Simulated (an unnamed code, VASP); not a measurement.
# SrAg2B2: VASP beside the unnamed code

```
CELL_PARAMETERS angstrom
0.00000 4.11801 0.00000
4.11801 0.00000 0.00000
2.05900 2.05900 -4.92657
ATOMIC_POSITIONS crystal
B 0.38900 0.38900 0.22200
B 0.61100 0.61100 0.77800
Ag 0.75000 0.25000 0.50000
Ag 0.25000 0.75000 0.50000
Sr 0.00000 0.00000 0.00000
```

Alike in both runs: task single point; functional r2SCAN; k mesh 9 × 9 × 9; no spin polarisation.

|  | VASP | unnamed code |
| --- | --- | --- |
| version | VASP 6.6.1 | unnamed code |
| potentials or method | VASP PAW PBE potentials, release 64 (B, Ag, Sr_sv) | PAW plane waves |
| plane-wave cutoff (eV) | 520 | 500 |
| occupations | fermi-dirac, width 0.1 eV | fermi-dirac |
| valence electrons in the cell | 38 | 54 |

|  | VASP | unnamed code | unnamed code less VASP |
| --- | --- | --- | --- |
| pressure (GPa) | -4.0 | -4.1 | -0.08 |
| traceless stress, the component that is largest in VASP (GPa) | -4.57 | -4.59 | -0.021 |
| rms of the force components (eV/Å) | 0.464 | 0.468 | +0.0035 |

VASP's potentials were made for PBE, not for r2SCAN. Atom by atom the forces differ by 0.004 eV/Å (rms over components). VASP's potentials hold 38 valence electrons a cell and the unnamed code's 54, so a difference there can come from the potentials and not from the codes.
